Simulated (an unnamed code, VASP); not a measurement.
**Two plane-wave programs on ZrS2**

```
CELL_PARAMETERS angstrom
1.81369 -3.14141 0.00000
0.00000 0.00000 -5.88079
10.88216 6.28282 -1.47020
ATOMIC_POSITIONS crystal
Zr 0.50000 0.94791 0.20835
Zr 0.00000 0.88541 0.45835
Zr 0.50000 0.82291 0.70835
Zr 0.00000 0.76041 0.95835
S 0.50000 0.74249 0.04168
S 0.00000 0.67999 0.29168
S 0.50000 0.61749 0.54168
S 0.00000 0.55499 0.79168
S 0.00000 0.21583 0.12502
S 0.50000 0.15333 0.37502
S 0.00000 0.09083 0.62502
S 0.50000 0.02833 0.87502
```

Alike in both runs: task single point; functional PBEsol; k mesh 7 × 5 × 3; occupations gaussian, width 0.05 eV; no spin polarisation.

|  | VASP | unnamed code |
| --- | --- | --- |
| version | VASP 6.6.1 | unnamed code |
| potentials or method | VASP PAW PBE potentials, release 64 (Zr_sv, S) | scalar-relativistic, plane waves, PAW |
| plane-wave cutoff (eV) | 500 | 420 |
| valence electrons in the cell | 96 | 96 |

The unnamed code gave:

```
gap on the k mesh at the Fermi level (eV)                     : 0.71
least direct gap on the mesh (eV)                             : 0.89
pressure (GPa)                                                : 6.8
traceless stress, the component that is largest in VASP (GPa) : -6.71
rms of the force components (eV/Å)                            : 2.018
```

What did VASP give for the same quantities?

gap on the k mesh at the Fermi level (eV): 0.72; least direct gap on the mesh (eV): 0.89; pressure (GPa): 6.8; traceless stress, the component that is largest in VASP (GPa): -6.70; rms of the force components (eV/Å): 2.020.

VASP's potentials were made for PBE, not for PBEsol. Atom by atom the forces differ by 0.008 eV/Å (rms over components). The functional is the same, so the differences come from potentials, cutoffs and numerics.

Run times:

|  | VASP | unnamed code |
| --- | --- | --- |
| wall time | not given | 28 s |
| run on | 1 core | 2 threads |
| processor | Intel Xeon 8259CL | Arm Neoverse V1 |
| launch command | `mpirun -np 1 vasp_std > vasp.out` | `dft run input.yaml --threads 2 --pin off --max-ram 5120MiB --backend cpu --events-out ev --progress --plain --runs-dir out` |

Each run was timed once on a shared host, so it is rough. A time includes anything else that the run computed. The unnamed code was a development build. These times show the scale of the cost.
